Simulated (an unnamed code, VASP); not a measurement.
# BN in VASP and in the unnamed code

```
B N
1.0
     2.50611    0.00000    0.00000
    -1.25306    2.17036    0.00000
     0.00000    0.00000    6.59240
B N
2 2
Direct
  0.84187 0.02949 0.50000
  0.51171 0.67707 0.00000
  0.16833 0.99197 0.00000
  0.48271 0.31057 0.50000
```

Change from the starting cell: mode 4 frozen in at -0.434 Å and mode 10 at +0.064 Å (largest displacements).

Alike in both runs: task single point; functional PBE; dispersion D3(BJ); k mesh 12 × 12 × 4; occupations methfessel-paxton of order 1, width 0.05 eV; no spin polarisation.

|  | VASP | unnamed code |
| --- | --- | --- |
| version | VASP 6.6.1 | unnamed code |
| potentials or method | VASP PAW PBE potentials, release 64 (B, N) | scalar-relativistic, plane waves, PAW |
| plane-wave cutoff (eV) | 520 | 520 |
| valence electrons in the cell | 16 | 16 |

|  | VASP | unnamed code | unnamed code less VASP |
| --- | --- | --- | --- |
| gap on the k mesh at the Fermi level (eV) | 3.14 | 3.15 | +0.008 |
| least direct gap on the mesh (eV) | 3.50 | 3.50 | +0.007 |
| pressure (GPa) | 2.7 | 2.7 | 0.00 |
| traceless stress, the component that is largest in VASP (GPa) | 8.30 | 8.20 | -0.096 |
| rms of the force components (eV/Å) | 1.706 | 1.710 | +0.0041 |

Atom by atom the forces differ by 0.004 eV/Å (rms over components).

Time and hardware:

- unnamed code: 11 s of wall time on 1 thread of an Arm Neoverse V1, started by `dft run input.yaml --threads 1 --pin off --max-ram 2048MiB --backend cpu --events-out ev --progress --plain --runs-dir out`.

Each run was timed once on a host shared with other jobs, which can slow it. A run may also have computed things that aren't shown. The unnamed code was a development build. These times show the scale of the cost.
